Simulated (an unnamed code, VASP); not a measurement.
**One calculation of Si8O17, two programs**

INCAR

```
SYSTEM = Si8O17
  PREC = Accurate
  ENCUT = 520
  EDIFF = 1E-7
  ISMEAR = -1
  SIGMA = 0.02
  LREAL = Auto
  LASPH = .TRUE.
  NELM = 150
  ALGO = Normal
  ISIF = 2
  LWAVE = .FALSE.
  LCHARG = .FALSE.
  ISPIN = 2
  MAGMOM = 0 0 0 0 0 0 0 0 0 0 0 0 0 0 0 0 0 0 0 0 0 0 0 0 1
  LORBIT = 11
  GGA = CA
  IBRION = 2
  NSW = 45
  EDIFFG = -0.08
```

The input KPOINTS:

```
Automatic mesh
0
G
  1 1 1
  0 0 0
```

Contents of POSCAR:

```
Si8O17
1.0
   -4.9501000000     -4.9501000000      0.0000000000
    4.9501000000     -4.9501000000      0.0000000000
    0.0000000000      0.0000000000      6.8760000000
Si O
8 17
Direct
    0.1973000000      0.5000000000      0.0000000000
    0.0000000000      0.1973000000      0.2500000000
    0.8027000000      0.5000000000      0.5000000000
    0.0000000000      0.8027000000      0.7500000000
    0.6973000000      0.0000000000      0.0000000000
    0.5000000000      0.6973000000      0.2500000000
    0.3027000000      0.0000000000      0.5000000000
    0.5000000000      0.3027000000      0.7500000000
    0.3263000000      0.5651000000      0.1817000000
    0.9349000000      0.3263000000      0.4317000000
    0.6737000000      0.4349000000      0.6817000000
    0.0651000000      0.6737000000      0.9317000000
    0.9349000000      0.6737000000      0.5683000000
    0.6737000000      0.5651000000      0.3183000000
    0.0651000000      0.3263000000      0.0683000000
    0.3263000000      0.4349000000      0.8183000000
    0.8263000000      0.0651000000      0.1817000000
    0.4349000000      0.8263000000      0.4317000000
    0.1737000000      0.9349000000      0.6817000000
    0.5651000000      0.1737000000      0.9317000000
    0.4349000000      0.1737000000      0.5683000000
    0.1737000000      0.0651000000      0.3183000000
    0.5651000000      0.8263000000      0.0683000000
    0.8263000000      0.9349000000      0.8183000000
    0.7511506000      0.3642590000      0.0911621000
```

Input for the unnamed code:

```yaml
accuracy: low
crystal:
  lattice:
    - [-4.9501, -4.9501, 0.0]
    - [4.9501, -4.9501, 0.0]
    - [0.0, 0.0, 6.876]
  atoms:
    - { symbol: Si, position: [0.1973, 0.5, 0.0] }
    - { symbol: Si, position: [0.0, 0.1973, 0.25] }
    - { symbol: Si, position: [0.8027, 0.5, 0.5] }
    - { symbol: Si, position: [0.0, 0.8027, 0.75] }
    - { symbol: O, position: [0.3263, 0.5651, 0.1817] }
    - { symbol: O, position: [0.9349, 0.3263, 0.4317] }
    - { symbol: O, position: [0.6737, 0.4349, 0.6817] }
    - { symbol: O, position: [0.0651, 0.6737, 0.9317] }
    - { symbol: O, position: [0.9349, 0.6737, 0.5683] }
    - { symbol: O, position: [0.6737, 0.5651, 0.3183] }
    - { symbol: O, position: [0.0651, 0.3263, 0.0683] }
    - { symbol: O, position: [0.3263, 0.4349, 0.8183] }
    - { symbol: Si, position: [0.6973, 0.0, 0.0] }
    - { symbol: Si, position: [0.5, 0.6973, 0.25] }
    - { symbol: Si, position: [0.3027, 0.0, 0.5] }
    - { symbol: Si, position: [0.5, 0.3027, 0.75] }
    - { symbol: O, position: [0.8263, 0.0651, 0.1817] }
    - { symbol: O, position: [0.4349, 0.8263, 0.4317] }
    - { symbol: O, position: [0.1737, 0.9349, 0.6817] }
    - { symbol: O, position: [0.5651, 0.1737, 0.9317] }
    - { symbol: O, position: [0.4349, 0.1737, 0.5683] }
    - { symbol: O, position: [0.1737, 0.0651, 0.3183] }
    - { symbol: O, position: [0.5651, 0.8263, 0.0683] }
    - { symbol: O, position: [0.8263, 0.9349, 0.8183] }
    - { symbol: O, position: [0.7511506, 0.364259, 0.0911621], spin: 1.0 }
magnetization:
  spin_polarized: true
basis:
  ecutwfc: 420.0
kpoints:
  mp_grid: { grid: [1, 1, 1] }
hamiltonian:
  xc: lda
  pseudopotentials: { kind: paw, paw: { folder: soft_1 } }
scf:
  occupations: { method: fermi_dirac, width: 0.02 }
  lower_state_search: "off"
relax:
  f_tol: 0.08
  max_steps: 25
  adjacent_minimum: "off"
```

Alike in both runs: task relaxation of the atoms; functional LDA; k mesh 1 × 1 × 1; occupations fermi-dirac, width 0.02 eV; collinear spin.

|  | VASP | unnamed code |
| --- | --- | --- |
| version | VASP 6.6.1 | unnamed code |
| potentials or method | VASP PAW LDA potentials, release 64 (Si, O), cutoff 520 eV | scalar-relativistic, plane waves, PAW |
| valence electrons in the cell | 134 | 134 |

The unnamed code gave:

- net moment per atom (μB): 0.08
- size of the moment on the site where the two differ most (μB): 1.52

Task: What did VASP give for the same quantities?

Result: net moment per atom (μB): 0.08; size of the moment on the site where the two differ most (μB): 1.34.

LDA's correlation is that of Perdew and Zunger in VASP and of Perdew and Wang (1992) in the unnamed code. Site moments also hang on the region over which each program counts them.

How long it took:

- unnamed code: 27 s of wall time on 1 thread of an Arm Neoverse V1, started by `dft run input.yaml --threads 1 --pin off --max-ram 3072MiB --backend cpu --events-out ev --progress --plain --runs-dir out`.

Each run was timed once on a shared host, so it is rough. The unnamed code's time covers its whole relaxation, of 6 steps. The unnamed code was a development build. These times show the scale of the cost.
